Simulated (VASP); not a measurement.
# ScSi2 in VASP: notebook, part 2 of 2

VASP 6.6.1. Earlier steps stand in the parts before.

### 4 Single point, PBE (15.86 Å³/atom)

This run uses another cell than the first one, of 15.86 Å³/atom.

Contents of INCAR:

```
PREC = Accurate
ENCUT = 520
EDIFF = 1E-6
ISMEAR = -1
SIGMA = 0.05
LREAL = False
LASPH = True
NELM = 100
ALGO = Normal
ISIF = 2
LWAVE = False
LCHARG = False
GGA = PE
NBANDS = 16
```

Contents of KPOINTS:

```
regular mesh
0
Gamma
  8 8 7
```

Contents of POSCAR:

```
ScSi2
1.0
    3.7317829301      0.0000000000      0.0000000000
   -1.8658914650      3.2318188189      0.0000000000
    0.0000000000      0.0000000000      3.9459016228
Sc Si
1 2
Direct
    0.0000000000      0.0000000000      0.0000000000
    0.6666666667      0.3333333333      0.5000000000
    0.3333333333      0.6666666667      0.5000000000
```

Potentials or basis: VASP PAW PBE potentials, release 64 (Sc_sv, Si).

Started as:

```
$ cat potpaw_PBE.64/Sc_sv/POTCAR potpaw_PBE.64/Si/POTCAR > POTCAR
$ mpirun -np 1 vasp_std > vasp.out
```

OUTCAR:

```text
PREC = Accurate
   ENCUT = 520
   EDIFF = 1E-6
   ISMEAR = -1
   LREAL = False
   LASPH = True
   NELM = 100
   ISIF = 2
   GGA = PE

 ion  position               nearest neighbor table
   1  0.000  0.000  0.000-   2 2.92   3 2.92   2 2.92   3 2.92   3 2.92   3 2.92   2 2.92   2 2.92
                             2 2.92   2 2.92   3 2.92   3 2.92
   2  0.667  0.333  0.500-   3 2.15   3 2.15   3 2.15   1 2.92   1 2.92   1 2.92   1 2.92   1 2.92
                             1 2.92
   3  0.333  0.667  0.500-   2 2.15   2 2.15   2 2.15   1 2.92   1 2.92   1 2.92   1 2.92   1 2.92
                             1 2.92

  LATTYP: Found a hexagonal cell.
 ALAT       =     3.7317829301
 C/A-ratio  =     1.0573770492

  Lattice vectors:

 A1 = (   3.7317829301,   0.0000000000,   0.0000000000)
 A2 = (  -1.8658914650,   3.2318188189,   0.0000000000)
 A3 = (   0.0000000000,   0.0000000000,   3.9459016228)

Analysis of symmetry for initial positions (statically):
=====================================================================
 Subroutine PRICEL returns:
 Original cell was already a primitive cell.

 Routine SETGRP: Setting up the symmetry group for a
 hexagonal supercell.

 Subroutine GETGRP returns: Found 24 space group operations
 (whereof 24 operations were pure point group operations)
 out of a pool of 24 trial point group operations.

The static configuration has the point symmetry D_6h.

Analysis of symmetry for dynamics (positions and initial velocities):
=====================================================================
 Subroutine PRICEL returns:
 Original cell was already a primitive cell.

 Routine SETGRP: Setting up the symmetry group for a
 hexagonal supercell.

 Subroutine GETGRP returns: Found 24 space group operations
 (whereof 24 operations were pure point group operations)
 out of a pool of 24 trial point group operations.

[... 108 lines left out ...]
   ISIF   =      2    stress and relaxation
   ISYM   =      2    0-nonsym 1-usesym 2-fastsym
   POTIM  = 0.5000    time-step for ionic-motion
   TEBEG  =    0.0;   TEEND  =   0.0 temperature during run
   PSTRESS=    0.0 pullay stress
   NELECT =      19.0000    total number of electrons
   NUPDOWN=      -1.0000    fix difference up-down
   EMIN   =  10.00;   EMAX   =-10.00  energy-range for DOS
   EFERMI =   0.00;   METHOD = LEGACY
   ISMEAR =    -1;   SIGMA  =   0.05  broadening in eV -4-tet -1-fermi 0-gaus
   EFERMI_NEDOS =   21; number of points for ismear=-14 and -15
   IALGO  =     38    algorithm
   IMIX   =      4    mixing-type and parameters
     AMIX     =   0.40;   BMIX     =  1.00
     AMIX_MAG =   1.60;   BMIX_MAG =  1.00
  volume/ion in A,a.u.               =      15.86       107.05
  Fermi-wavevector in a.u.,A,eV,Ry     =   1.205469  2.278007 19.771391  1.453156
  Thomas-Fermi vector in A             =   2.341165
   LORBIT       =      0    0 simple, 1 ext, 2 COOP (PROOUT), +10 PAW based schemes
   GGA     = PE    functional components
[... 5 lines left out ...]
 non-spin polarized calculation
  energy-cutoff  :      520.00
  volume of cell :       47.59
 maximum number of plane-waves:      1299
 NGX is ok and might be reduce to    28
   NGX = 13   NGY = 13   NGZ = 15

 number of electron      18.9999997 magnetization

 Free energy of the ion-electron system (eV)
  ---------------------------------------------------
  ext. energy  EPLUGINS =         0.00000000
  ---------------------------------------------------
  free energy    TOTEN  =       -17.67904719 eV

  energy without entropy =      -17.66589749  energy(sigma->0) =      -17.67247234

 E-fermi :   8.6338     XC(G=0): -10.9848

 val. band max:        8.5612783710   @ k =   0.1250   0.0000   0.4286
 cond. band min:       8.6572976218   @ k =   0.2500   0.0000   0.2857
 fundamental gap:      0.0960192508
 Fermi energy:         8.6337564488

 k-point     1 :       0.0000    0.0000    0.0000
  band No.  band energies     occupation
      1     -41.1247      2.00000
      2     -19.8045      2.00000
      3     -19.7504      2.00000
      4     -19.7504      2.00000
      5      -4.8868      2.00000
      6       5.1274      2.00000
[... 433 lines left out ...]
      3     -19.8191      2.00000
      4     -19.7671      2.00000
      5      -2.8004      2.00000
      6       0.5963      2.00000
[... 8 lines left out ...]
     15      12.6288      0.00000
     16      14.0217      0.00000

 [... further k-points ...]
[... 5 lines left out ...]
  --------------------------------------------------------------------------------------
  -------------------------------------------------------------------------------------
  Total        7.1502021      7.1502021     -1.1241708      0.0000000      0.0000000     -0.0000000
  in kB      240.7239321    240.7239321    -37.8471563      0.0000000      0.0000000     -0.0000000
  external PRESSURE =     147.8669026 kB  Pullay stress =       0.0000000 kB

 VOLUME and BASIS-vectors are now :
 -----------------------------------------------------------------------------
  energy-cutoff  :      520.00
  volume of cell :       47.59
      direct lattice vectors                 reciprocal lattice vectors
     3.731782930  0.000000000  0.000000000     0.267968427  0.154711643  0.000000000
    -1.865891465  3.231818819  0.000000000     0.000000000  0.309423286  0.000000000
     0.000000000  0.000000000  3.945901623     0.000000000  0.000000000  0.253427504

 POSITION                                       TOTAL-FORCE (eV/Angst)
 -----------------------------------------------------------------------------------
      0.00000      0.00000      0.00000        -0.000000      0.000000      0.000000
      1.86589      1.07727      1.97295        -0.000000      0.000000      0.000000
     -0.00000      2.15455      1.97295         0.000000     -0.000000      0.000000
 -----------------------------------------------------------------------------------
    total drift:                               -0.000000      0.000000      0.000000

  FREE ENERGIE OF THE ION-ELECTRON SYSTEM (eV)
  ---------------------------------------------------
  free  energy   TOTEN  =       -17.6790471943 eV

  energy  without entropy=      -17.6658974922  energy(sigma->0) =      -17.67247234
```

OSZICAR:

```text
N       E                     dE             d eps       ncg     rms          rms(c)
DAV:   1     0.119057665636E+03    0.11906E+03   -0.81495E+03  1280   0.111E+03
DAV:   2    -0.139484928813E+02   -0.13301E+03   -0.13001E+03  1312   0.323E+02
DAV:   3    -0.198451587487E+02   -0.58967E+01   -0.56813E+01  2016   0.653E+01
DAV:   4    -0.199341083575E+02   -0.88950E-01   -0.88778E-01  1672   0.761E+00
DAV:   5    -0.199359306525E+02   -0.18223E-02   -0.18222E-02  1920   0.101E+00    0.103E+01
DAV:   6    -0.177050061144E+02    0.22309E+01   -0.86778E+00  2112   0.264E+01    0.431E+00
DAV:   7    -0.176939239303E+02    0.11082E-01   -0.23537E-01  1472   0.363E+00    0.268E+00
DAV:   8    -0.176794688819E+02    0.14455E-01   -0.25061E-02  1712   0.160E+00    0.388E-01
DAV:   9    -0.176790951758E+02    0.37371E-03   -0.46359E-03  2032   0.736E-01    0.198E-01
DAV:  10    -0.176792978678E+02   -0.20269E-03   -0.26640E-03  1944   0.440E-01    0.118E-01
DAV:  11    -0.176790562551E+02    0.24161E-03   -0.19257E-03  1936   0.396E-01    0.268E-02
DAV:  12    -0.176790474546E+02    0.88005E-05   -0.61645E-05  1936   0.824E-02    0.175E-02
DAV:  13    -0.176790471943E+02    0.26023E-06   -0.12978E-06  1144   0.983E-03
   1 F= -.17679047E+02 E0= -.17672472E+02  d E =-.131497E-01
```

Wall time 29 s (1 thread of Intel Xeon Platinum 8259CL at 2.50GHz (Skylake/Cascade Lake), shared host); peak memory 0.17 GiB.

Results:

- Free energy: -17.6790 eV
- Pressure: 14.8 GPa
- Band gap on the k mesh: zero (an odd number of electrons rules out a gap without spin polarisation)

Stress tensor (GPa, compression positive):
```
24.07  0.00  0.00
 0.00 24.07  0.00
 0.00  0.00 -3.78
```

Caveat: the stress differs along the axes, from -4 to 24 GPa.

### 5 Single point, PBE (atoms moved at random)

Contents of INCAR:

```
SYSTEM = ScSi2
  PREC = Accurate
  ENCUT = 520
  EDIFF = 1E-7
  ISMEAR = -1
  SIGMA = 0.05
  LREAL = .FALSE.
  LASPH = .TRUE.
  NELM = 60
  ALGO = Normal
  ISIF = 2
  LWAVE = .FALSE.
  LCHARG = .FALSE.
  GGA = PE
  NBANDS = 16
```

Contents of KPOINTS:

```
regular mesh
0
G
  8 8 7
  0 0 0
```

Contents of POSCAR:

```
ScSi2
1.0
    3.6600000000      0.0000000000      0.0000000000
   -1.8300000000      3.1696529779      0.0000000000
    0.0000000000      0.0000000000      3.8700000000
Sc Si
1 2
Direct
   -0.0001940000      0.0028230000     -0.0122770000
    0.6745880000      0.3464430000      0.5095350000
    0.3232120000      0.6743660000      0.4999980000
```

Potentials or basis: VASP PAW PBE potentials, release 64 (Sc_sv, Si).

Started as:

```
$ cat potpaw_PBE.64/Sc_sv/POTCAR potpaw_PBE.64/Si/POTCAR > POTCAR
$ mpirun -np 1 vasp_std > vasp.out
```

OUTCAR:

```text
SYSTEM = ScSi2
   PREC = Accurate
   ENCUT = 520
   EDIFF = 1E-7
   ISMEAR = -1
   LREAL = .FALSE.
   LASPH = .TRUE.
   NELM = 60
   ISIF = 2
   GGA = PE

 ion  position               nearest neighbor table
   1  1.000  0.003  0.988-   2 2.78   3 2.80   2 2.81   2 2.83   3 2.85   3 2.86   3 2.86   2 2.90
                             3 2.91   3 2.92   2 2.93   2 2.94
   2  0.675  0.346  0.510-   3 2.06   3 2.13   3 2.15   1 2.78   1 2.81   1 2.83   1 2.90   1 2.93
                             1 2.94
   3  0.323  0.674  0.500-   2 2.06   2 2.13   2 2.15   1 2.80   1 2.85   1 2.86   1 2.86   1 2.91
                             1 2.92

  LATTYP: Found a hexagonal cell.
 ALAT       =     3.6600000000
 C/A-ratio  =     1.0573770492

  Lattice vectors:

 A1 = (   3.6600000000,   0.0000000000,   0.0000000000)
 A2 = (  -1.8300000000,   3.1696529779,   0.0000000000)
 A3 = (   0.0000000000,   0.0000000000,   3.8700000000)

Analysis of symmetry for initial positions (statically):
=====================================================================
 Subroutine PRICEL returns:
 Original cell was already a primitive cell.
[... 166 lines left out ...]
  ---------------------------------------------------
  free energy    TOTEN  =       -17.27783688 eV

  energy without entropy =      -17.26321320  energy(sigma->0) =      -17.27052504

 E-fermi :   9.2352     XC(G=0): -11.2354

 val. band max:        9.2170678017   @ k =   0.2500  -0.0000   0.2857
 cond. band min:       9.2470445279   @ k =   0.3750   0.2500   0.0000
 fundamental gap:      0.0299767262
 Fermi energy:         9.2351873509

 k-point     1 :       0.0000    0.0000    0.0000
  band No.  band energies     occupation
      1     -40.3390      2.00000
      2     -19.0494      2.00000
      3     -18.9796      2.00000
      4     -18.9638      2.00000
      5      -4.6464      2.00000
      6       5.5781      2.00000
[... 433 lines left out ...]
      3     -19.0284      2.00000
      4     -19.0068      2.00000
      5      -1.9802      2.00000
      6       0.0398      2.00000
[... 8 lines left out ...]
     15      13.2718      0.00000
     16      14.6472      0.00000

 [... further k-points ...]
[... 5 lines left out ...]
  --------------------------------------------------------------------------------------
  -------------------------------------------------------------------------------------
  Total       11.1118377     10.0882710      0.3769090      1.5356470      0.0343542     -0.0600771
  in kB      396.5452068    360.0174514     13.4506521     54.8022283      1.2259875     -2.1439562
  external PRESSURE =     256.6711034 kB  Pullay stress =       0.0000000 kB

 VOLUME and BASIS-vectors are now :
 -----------------------------------------------------------------------------
  energy-cutoff  :      520.00
  volume of cell :       44.90
      direct lattice vectors                 reciprocal lattice vectors
     3.660000000  0.000000000  0.000000000     0.273224044  0.157745975  0.000000000
    -1.830000000  3.169652978  0.000000000     0.000000000  0.315491950  0.000000000
     0.000000000  0.000000000  3.870000000     0.000000000  0.000000000  0.258397933

 POSITION                                       TOTAL-FORCE (eV/Angst)
 -----------------------------------------------------------------------------------
      3.65412      0.00895      3.82249        -0.088570      0.127832      0.646130
      1.83500      1.09810      1.97190        -1.455618     -0.603504     -0.254753
     -0.05113      2.13751      1.93499         1.544188      0.475673     -0.391377
 -----------------------------------------------------------------------------------
    total drift:                                0.000077     -0.000100      0.000313

  FREE ENERGIE OF THE ION-ELECTRON SYSTEM (eV)
  ---------------------------------------------------
  free  energy   TOTEN  =       -17.2778368815 eV

  energy  without entropy=      -17.2632131990  energy(sigma->0) =      -17.27052504
```

stdout:

```text
POSCAR found type information on POSCAR ScSi
 POSCAR found :  2 types and       3 ions
 scaLAPACK will be used
 LDA part: xc-table for (Slater+PW92), standard interpolation
 POSCAR, INCAR and KPOINTS ok, starting setup
 FFT: planning ... GRIDC
 FFT: planning ... GRID_SOFT
 FFT: planning ... GRID
 WAVECAR not read
 entering main loop
```

It took 2.5 min on 1 thread of Intel Xeon Platinum 8259CL at 2.50GHz (Skylake/Cascade Lake), shared host; peak memory 0.28 GiB.

What came out:

- Free energy: -17.2778 eV
- Pressure: 25.7 GPa
- Largest force: 1.663 eV/Å
- Band gap on the k mesh: zero (an odd number of electrons rules out a gap without spin polarisation)

Forces in eV/Å, atoms in the order of the input:
```
Sc  -0.089  0.128  0.646
Si  -1.456 -0.604 -0.255
Si   1.544  0.476 -0.391
```

Caveat: the cell differs from its parent crystal (atoms moved at random); the stress differs along the axes, from 1 to 40 GPa; forces of over 1 eV/Å act on the atoms, so gaps and moduli don't describe the material at rest.

### 6 The runs side by side

| cell | gap on the mesh (eV) | pressure (GPa) |
| --- | --- | --- |
| a = 3.611, b = 3.611, c = 3.818 Å, angles 90.0, 90.0, 120.0°, 3 atoms, atomic positions A | none | 33.8 |
| a = 3.635, b = 3.635, c = 3.844 Å, angles 90.0, 90.0, 120.0°, 3 atoms, atomic positions A | none | 29.3 |
| a = 3.732, b = 3.732, c = 3.946 Å, angles 90.0, 90.0, 120.0°, 3 atoms, atomic positions A | none | 14.8 |
| a = 3.660, b = 3.660, c = 3.870 Å, angles 90.0, 90.0, 120.0°, 3 atoms, atomic positions B | none | 25.7 |

Alike in all rows: task single point; level PBE; potentials or basis VASP PAW PBE potentials, release 64 (Sc_sv, Si); no spin polarisation; k mesh 8 × 8 × 7; cutoff (eV) 520; smearing fermi-dirac 0.05 eV.

Caveats: the stress differs along the axes, from 5 to 48 GPa (at least some runs); the stress differs along the axes, from 3 to 42 GPa (at least some runs); the stress differs along the axes, from -4 to 24 GPa (at least some runs); the stress differs along the axes, from 1 to 40 GPa (at least some runs); forces of over 1 eV/Å act on the atoms, so gaps and moduli don't describe the material at rest (at least some runs).

Total energies depend on the potentials used, so only differences within one code and one set of settings carry meaning.

The gap in the log of VASP goes by the Fermi energy; the results here count the filled bands.